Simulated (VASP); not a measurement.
# Co (P6_3/mmc) in VASP: notebook

Co is run at these levels: LDA; tasks: single point.

Program: VASP 6.6.1. These are calculated values, not measurements. Logs are shortened: lines on timing, memory, paths and dates and some standing lists are left out, and cuts for length are marked.

## 1. The cell of the first run

It takes space group P6_3/mmc (No. 194, hexagonal). Conventional cell: a = 2.430 Å, b = 2.430 Å, c = 3.916 Å, α = 90.00°, β = 90.00°, γ = 120.00°. Co (site symmetry -6m2) has 12 Co at 2.41 to 2.43 Å within 3.2 Å.

## 2. Single point, LDA, collinear spin, ferromagnetic start

Input file INCAR:

```
PREC = Accurate ; ENCUT = 520
EDIFF = 1E-6 ; ISMEAR = 0
SIGMA = 0.05 ; LREAL = False
LASPH = True ; NELM = 150
ALGO = Normal ; ISIF = 2
LWAVE = False ; LCHARG = True
ISPIN = 2 ; MAGMOM = 1.5 1.5
LORBIT = 11 ; LMAXMIX = 4
LELF = True ; LVHAR = True
NBANDS = 20
```

Input file KPOINTS:

```
Automatic mesh
0
Gamma
  20 20 10
```

Input file POSCAR:

```
Co
1.0
    2.4298230883      0.0000000000      0.0000000000
   -1.2149115442      2.1042885212      0.0000000000
    0.0000000000      0.0000000000      3.9159492670
Co
2
Direct
    0.3333333333      0.6666666667      0.7500000000
    0.6666666667      0.3333333333      0.2500000000
```

Potentials or basis: VASP PAW LDA potentials, release 64 (Co).

Command:

```bash
$ cat potpaw_LDA.64/Co/POTCAR > POTCAR
$ mpirun -np 1 vasp_std > vasp.out
```

OUTCAR:

```text
PREC = Accurate
   ENCUT = 520
   EDIFF = 1E-6
   ISMEAR = 0
   LREAL = False
   LASPH = True
   NELM = 150
   ISIF = 2
   ISPIN = 2
   LORBIT = 11

 ion  position               nearest neighbor table
   1  0.333  0.667  0.750-   2 2.41   2 2.41   2 2.41   2 2.41   2 2.41   2 2.41
   2  0.667  0.333  0.250-   1 2.41   1 2.41   1 2.41   1 2.41   1 2.41   1 2.41

  LATTYP: Found a hexagonal cell.
 ALAT       =     2.4298230883
 C/A-ratio  =     1.6116190869

  Lattice vectors:

 A1 = (   2.4298230883,   0.0000000000,   0.0000000000)
 A2 = (  -1.2149115442,   2.1042885212,   0.0000000000)
 A3 = (   0.0000000000,   0.0000000000,   3.9159492670)

Analysis of symmetry for initial positions (statically):
=====================================================================
 Subroutine PRICEL returns:
 Original cell was already a primitive cell.

 Routine SETGRP: Setting up the symmetry group for a
 hexagonal supercell.

 Subroutine GETGRP returns: Found 24 space group operations
 (whereof 12 operations were pure point group operations)
 out of a pool of 24 trial point group operations.

The static configuration has the point symmetry D_3d.
 The point group associated with its full space group is D_6h.

Analysis of symmetry for dynamics (positions and initial velocities):
=====================================================================
 Subroutine PRICEL returns:
 Original cell was already a primitive cell.

 Routine SETGRP: Setting up the symmetry group for a
 hexagonal supercell.

 Subroutine GETGRP returns: Found 24 space group operations
 (whereof 12 operations were pure point group operations)
 out of a pool of 24 trial point group operations.

The dynamic configuration has the point symmetry D_3d.
 The point group associated with its full space group is D_6h.

Analysis of structural, dynamic, and magnetic symmetry:
=====================================================================
 Subroutine PRICEL returns:
 Original cell was already a primitive cell.

 Routine SETGRP: Setting up the symmetry group for a
 hexagonal supercell.

 Subroutine GETGRP returns: Found 24 space group operations
 (whereof 12 operations were pure point group operations)
 out of a pool of 24 trial point group operations.

The overall configuration has the point symmetry D_3d.
 The point group associated with its full space group is D_6h.

 Subroutine INISYM returns: Found 24 space group operations
 (whereof 12 operations are pure point group operations),
 and found     1 'primitive' translations

----------------------------------------------------------------------------------------

                                     Primitive cell

  volume of cell :      20.0224

  direct lattice vectors                    reciprocal lattice vectors
     2.429823088  0.000000000  0.000000000     0.411552596  0.237610002  0.000000000
    -1.214911544  2.104288521  0.000000000     0.000000000  0.475220004  0.000000000
     0.000000000  0.000000000  3.915949267     0.000000000  0.000000000  0.255365923

  length of vectors
     2.429823088  2.429823088  3.915949267     0.475220004  0.475220004  0.255365923

  position of ions in fractional coordinates (direct lattice)
     0.333333333  0.666666667  0.750000000
     0.666666667  0.333333333  0.250000000

  ion indices of the primitive-cell ions
   primitive index   ion index
                 1           1
                 2           2

----------------------------------------------------------------------------------------

 KPOINTS: Automatic mesh

Automatic generation of k-mesh.
 Grid dimensions read from file:
 generate k-points for:   20   20   10

 Generating k-lattice:

  Cartesian coordinates                     Fractional coordinates (reciprocal lattice)
     0.020577630  0.011880500  0.000000000     0.050000000  0.000000000  0.000000000
     0.000000000  0.023761000  0.000000000     0.000000000  0.050000000  0.000000000
     0.000000000  0.000000000  0.025536592     0.000000000  0.000000000  0.100000000

  Length of vectors
     0.023761000  0.023761000  0.025536592

  Shift w.r.t. Gamma in fractional coordinates (k-lattice)
     0.000000000  0.000000000  0.000000000

 Subroutine IBZKPT returns following result:
 ===========================================

 Found    264 irreducible k-points:

 Following reciprocal coordinates:
            Coordinates               Weight
  0.000000  0.000000  0.000000      1.000000
  0.050000  0.000000  0.000000      6.000000
  0.100000  0.000000  0.000000      6.000000
  0.150000  0.000000  0.000000      6.000000
  0.200000  0.000000  0.000000      6.000000
  0.250000  0.000000  0.000000      6.000000
[... 16 lines left out ...]
  0.200000  0.100000  0.000000     12.000000
  0.250000  0.100000  0.000000     12.000000
 [... further k-points ...]
   k-points           NKPTS =    264   k-points in BZ     NKDIM =    264   number of bands    NBANDS=     20
   number of dos      NEDOS =    301   number of ions     NIONS =      2
   total plane-waves  NPLWV =   9720
   dimension x,y,z NGX =    18 NGY =   18 NGZ =   30
   dimension x,y,z NGXF=    36 NGYF=   36 NGZF=   60
   ions per type =               2
   NGX,Y,Z   is equivalent  to a cutoff of  12.32, 12.32, 12.74 a.u.
   NGXF,Y,Z  is equivalent  to a cutoff of  24.63, 24.63, 25.47 a.u.
 SYSTEM =  unknown system
   PREC   = accura    normal or accurate (medium, high low for compatibility)
   ISTART =      0    job   : 0-new  1-cont  2-samecut
   ICHARG =      2    charge: 1-file 2-atom 10-const
   ISPIN  =      2    spin polarized calculation?
   LNONCOLLINEAR =      F non collinear calculations
   LSORBIT =      F    spin-orbit coupling
   LASPH  =      T    aspherical Exc in radial PAW
   ENCUT  =  520.0 eV  38.22 Ry    6.18 a.u.   4.52  4.52  7.28*2*pi/ulx,y,z
   NELM   =    150;   NELMIN=  2; NELMDL= -5     # of ELM steps
   EDIFF  = 0.1E-05   stopping-criterion for ELM
   LREAL  =      F    real-space projection
   EDIFFG = 0.1E-04   stopping-criterion for IOM
   NSW    =      0    number of steps for IOM
   IBRION =     -1    ionic relax: 0-MD 1-quasi-New 2-CG
   NFREE  =      0    steps in history (QN), initial steepest desc. (CG)
   ISIF   =      2    stress and relaxation
   ISYM   =      2    0-nonsym 1-usesym 2-fastsym
   POTIM  = 0.5000    time-step for ionic-motion
   TEBEG  =    0.0;   TEEND  =   0.0 temperature during run
   PSTRESS=    0.0 pullay stress
   NELECT =      18.0000    total number of electrons
   NUPDOWN=      -1.0000    fix difference up-down
   EMIN   =  10.00;   EMAX   =-10.00  energy-range for DOS
   EFERMI =   0.00;   METHOD = LEGACY
   ISMEAR =     0;   SIGMA  =   0.05  broadening in eV -4-tet -1-fermi 0-gaus
   EFERMI_NEDOS =   21; number of points for ismear=-14 and -15
   IALGO  =     38    algorithm
   IMIX   =      4    mixing-type and parameters
     AMIX     =   0.40;   BMIX     =  1.00
     AMIX_MAG =   1.60;   BMIX_MAG =  1.00
  volume/ion in A,a.u.               =      10.01        67.56
  Fermi-wavevector in a.u.,A,eV,Ry     =   1.580011  2.985787 33.966040  2.496433
  Thomas-Fermi vector in A             =   2.680303
   LORBIT       =     11    0 simple, 1 ext, 2 COOP (PROOUT), +10 PAW based schemes
   GGA     = CA    functional components
   LHFCALC =     F    Hartree Fock is set to
   AEXX    =    0.0000 exact exchange contribution
   IVDW    =     0    specifies the selected vdW correction
   LEPSILON=     F    determine dielectric tensor
   LRPA    =     F    only Hartree local field effects (RPA)
 spin polarized calculation
 Gauss-broadening in eV      SIGMA  =   0.05
  energy-cutoff  :      520.00
  volume of cell :       20.02
 maximum number of plane-waves:       557
   NGX =  9   NGY =  9   NGZ = 15

 number of electron      17.9999991 magnetization       2.9737960

 Free energy of the ion-electron system (eV)
  ---------------------------------------------------
  ext. energy  EPLUGINS =         0.00000000
  ---------------------------------------------------
  free energy    TOTEN  =       -16.25218283 eV

  energy without entropy =      -16.25022895  energy(sigma->0) =      -16.25120589

 E-fermi :  11.0778     XC(G=0): -14.2158

 val. band max:       11.0678843355   @ k =   0.3500   0.0500   0.0000
 cond. band min:      11.0804039961   @ k =   0.3500   0.2500   0.4000
 fundamental gap:      0.0125196606
 Fermi energy:        11.0778271604

 spin component 1

 k-point     1 :       0.0000    0.0000    0.0000
  band No.  band energies     occupation
      1       1.7212      1.00000
      2       5.6563      1.00000
      3       8.5380      1.00000
      4       8.5476      1.00000
      5       8.5476      1.00000
      6       8.9160      1.00000
[... 12 lines left out ...]
     19      38.3366      0.00000
     20      38.3366      0.00000

 k-point     2 :       0.0500    0.0000    0.0000
  band No.  band energies     occupation
      1       1.8147      1.00000
      2       5.7152      1.00000
      3       8.3917      1.00000
      4       8.5946      1.00000
      5       8.6796      1.00000
      6       8.8920      1.00000
[... 12 lines left out ...]
     19      39.5989      0.00000
     20      40.0349      0.00000
[... 465 lines left out ...]
      3       7.3982      1.00000
      4       7.5603      1.00000
      5       8.5765      1.00000
      6       8.5824      1.00000
[... 12 lines left out ...]
     19      37.2352      0.00000
     20      38.6178      0.00000

 k-point    24 :       0.2500    0.1000    0.0000
  band No.  band energies     occupation
      1       4.8136      1.00000
      2       6.6633      1.00000
      3       7.0562      1.00000
      4       7.5645      1.00000
      5       8.4606      1.00000
      6       8.6374      1.00000
[... 12 lines left out ...]
     19      36.7605      0.00000
     20      37.8692      0.00000

 [... further k-points ...]

 spin component 2

 k-point     1 :       0.0000    0.0000    0.0000
  band No.  band energies     occupation
      1       1.9075      1.00000
      2       6.5230      1.00000
      3       9.9107      1.00000
      4       9.9107      1.00000
      5       9.9145      1.00000
      6      10.3245      1.00000
[... 12 lines left out ...]
     19      38.7668      0.00000
     20      38.7668      0.00000

 k-point     2 :       0.0500    0.0000    0.0000
  band No.  band energies     occupation
      1       2.0013      1.00000
      2       6.5873      1.00000
      3       9.7410      1.00000
      4       9.9611      1.00000
      5      10.0647      1.00000
      6      10.2954      1.00000
[... 12 lines left out ...]
     19      40.0248      0.00000
     20      40.4120      0.00000
[... 465 lines left out ...]
      3       8.3995      1.00000
      4       8.7309      1.00000
      5       9.8895      1.00000
      6       9.9324      1.00000
[... 12 lines left out ...]
     19      37.5999      0.00000
     20      39.0824      0.00000

 k-point    24 :       0.2500    0.1000    0.0000
  band No.  band energies     occupation
      1       5.0975      1.00000
      2       7.7381      1.00000
      3       8.0733      1.00000
      4       8.6566      1.00000
      5       9.7995      1.00000
      6       9.9324      1.00000
[... 12 lines left out ...]
     19      37.1597      0.00000
     20      38.3224      0.00000

 [... further k-points ...]

------------------------ aborting loop because EDIFF is reached ----------------------------------------

  FORCE on cell =-STRESS in cart. coord.  units (eV):
  Direction    XX          YY          ZZ          XY          YZ          ZX
  --------------------------------------------------------------------------------------
  -------------------------------------------------------------------------------------
  Total       -0.1538046     -0.1538046     -0.1788688      0.0000000      0.0000000      0.0000000
  in kB      -12.3073057    -12.3073057    -14.3129211      0.0000000      0.0000000      0.0000000
  external PRESSURE =     -12.9758442 kB  Pullay stress =       0.0000000 kB

 VOLUME and BASIS-vectors are now :
 -----------------------------------------------------------------------------
  energy-cutoff  :      520.00
  volume of cell :       20.02
      direct lattice vectors                 reciprocal lattice vectors
     2.429823088  0.000000000  0.000000000     0.411552596  0.237610002  0.000000000
    -1.214911544  2.104288521  0.000000000     0.000000000  0.475220004  0.000000000
     0.000000000  0.000000000  3.915949267     0.000000000  0.000000000  0.255365923

 POSITION                                       TOTAL-FORCE (eV/Angst)
 -----------------------------------------------------------------------------------
     -0.00000      1.40286      2.93696         0.000000     -0.000000      0.000000
      1.21491      0.70143      0.97899        -0.000000      0.000000      0.000000
 -----------------------------------------------------------------------------------
    total drift:                                0.000000     -0.000000     -0.000000

  FREE ENERGIE OF THE ION-ELECTRON SYSTEM (eV)
  ---------------------------------------------------
  free  energy   TOTEN  =       -16.2521828337 eV

  energy  without entropy=      -16.2502289494  energy(sigma->0) =      -16.25120589

 total charge

# of ion       s       p       d       tot
------------------------------------------
    1        0.523   0.588   7.339   8.450
    2        0.523   0.588   7.339   8.450
--------------------------------------------------
tot          1.046   1.177  14.679  16.901

 magnetization (x)

# of ion       s       p       d       tot
------------------------------------------
    1       -0.013  -0.038   1.532   1.480
    2       -0.013  -0.038   1.532   1.480
--------------------------------------------------
tot         -0.027  -0.077   3.064   2.960
```

Run time: 3.2 min. Hardware: 1 thread of Intel Xeon 8481C, shared host; peak memory 0.24 GiB.

What came out:

```yaml
Free_energy: -16.2522 eV
Pressure: -1.3 GPa
Net_moment: 2.97 μB per cell
Site_moments: Co +1.48 μB
Valence_electrons_inside_the_program's_atomic_spheres: Co 8.45
```

Stress tensor (GPa, compression positive):
```
-1.23  0.00  0.00
 0.00 -1.23  0.00
 0.00  0.00 -1.43
```

## 3. Single point, LDA, collinear spin, ferromagnetic start

Input file INCAR:

```
ALGO = Normal ; EDIFF = 1E-6
ENCUT = 520 ; GGA = CA
ISIF = 2 ; ISMEAR = 0
ISPIN = 2 ; LASPH = T
LCHARG = F ; LMAXMIX = 4
LORBIT = 11 ; LREAL = F
LWAVE = F ; MAGMOM = 1.72 1.72
NBANDS = 20 ; NELM = 150
PREC = Accurate ; SIGMA = 0.05
```

Input file KPOINTS:

```
k-points
0
Gamma
  20 20 12
```

Input file POSCAR:

```
Co
1.0
    2.4294142863      0.0000000000      0.0000000000
   -1.2147071432      2.1039344882      0.0000000000
    0.0000000000      0.0000000000      3.9179372431
Co
2
Direct
    0.3333333333      0.6666666667      0.7500000000
    0.6666666667      0.3333333333      0.2500000000
```

Potentials or basis: VASP PAW LDA potentials, release 64 (Co).

Command:

```bash
$ cat potpaw_LDA.64/Co/POTCAR > POTCAR
$ mpirun -np 1 vasp_std > vasp.out
```

Wall time 4.6 min (1 thread of Intel Xeon 8481C, shared host); peak memory 0.26 GiB.

It converged, with:

```yaml
Free_energy: -16.2524 eV
Pressure: -1.3 GPa
Net_moment: 2.98 μB per cell
Site_moments: Co +1.49 μB
Valence_electrons_inside_the_program's_atomic_spheres: Co 8.45
```

Stress tensor (GPa, compression positive):
```
-1.17  0.00  0.00
 0.00 -1.17  0.00
 0.00  0.00 -1.45
```

Levels at points of the mesh, in eV from the Fermi level:
Spin up:
| k point | band 6 | band 7 | band 8 | band 9 | band 10 | band 11 | band 12 | band 13 | band 14 | band 15 |
| --- | --- | --- | --- | --- | --- | --- | --- | --- | --- | --- |
| (0.00, 0.00, 0.00) | -2.17 | -2.17 | -1.77 | -1.77 | -0.49 | -0.49 | -0.06 | 7.25 | 22.64 | 25.92 |
| (0.50, 0.00, 0.00) | -2.45 | -2.07 | -0.36 | -0.22 | -0.18 | 1.68 | 3.85 | 10.40 | 11.13 | 13.65 |
| (0.00, 0.00, 0.50) | -2.62 | -2.62 | -2.62 | -0.85 | -0.85 | -0.85 | -0.85 | 16.09 | 16.09 | 23.40 |
| (0.50, 0.00, 0.50) | -1.62 | -0.83 | -0.83 | -0.25 | -0.25 | 1.80 | 1.80 | 8.12 | 8.12 | 19.38 |
Spin down:
```csv
k point,band 5,band 6,band 7,band 8,band 9,band 10
"(0.00, 0.00, 0.00)",-1.17,-0.76,-0.76,-0.31,-0.31,0.12
"(0.50, 0.00, 0.00)",-1.36,-1.19,-0.74,1.21,1.37,1.40
"(0.00, 0.00, 0.50)",-1.25,-1.25,-1.25,-1.25,0.69,0.69
"(0.50, 0.00, 0.50)",-0.17,-0.17,0.32,0.32,1.33,1.33
```
